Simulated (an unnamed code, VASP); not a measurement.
## SnO in VASP and in the unnamed code

```
CELL_PARAMETERS angstrom
3.82016 0.00000 0.00000
0.00000 3.82016 0.00000
0.00000 0.00000 22.22608
ATOMIC_POSITIONS crystal
Sn 0.75000 0.25000 0.20246
Sn 0.25000 0.75000 0.30878
Sn 0.50000 0.25000 0.48875
Sn 0.00000 0.75000 0.59507
O 0.25000 0.25000 0.25562
O 0.75000 0.75000 0.25562
O 0.00000 0.25000 0.54191
O 0.50000 0.75000 0.54191
```

Alike in both runs: task single point; functional PBE; dispersion D3(BJ); k mesh 7 × 7 × 1; occupations gaussian, width 0.05 eV; no spin polarisation.

```csv
,VASP,unnamed code
version,VASP 6.6.1,unnamed code
potentials or method,"VASP PAW PBE potentials, release 64 (Sn_d, O_h)","scalar-relativistic, plane waves, PAW"
plane-wave cutoff (eV),1000,420
valence electrons in the cell,80,80
```

VASP gave:

```
gap on the k mesh at the Fermi level (eV) : 2.52
least direct gap on the mesh (eV)         : 2.54
rms of the force components (eV/Å)        : 0.050
```

Question: What did the unnamed code give for the same quantities?

Answer: gap on the k mesh at the Fermi level (eV): 2.54; least direct gap on the mesh (eV): 2.58; rms of the force components (eV/Å): 0.022.

How long it took:

|  | VASP | unnamed code |
| --- | --- | --- |
| wall time | not given | 13 s |
| run on | 1 core | 2 threads |
| processor | Intel Xeon Platinum 8488C (Sapphire Rapids) | Intel Xeon Platinum 8259CL (Skylake/Cascade Lake) |
| launch command | `mpirun -np 1 vasp_std > vasp.out` | `dft run input.yaml --threads 2 --pin off --max-ram 6144MiB --backend cpu --events-out ev --progress --plain --runs-dir out` |

Each time is that of a single run on a shared host, so it is rough. A time includes anything else that the run computed. The unnamed code was a development build.
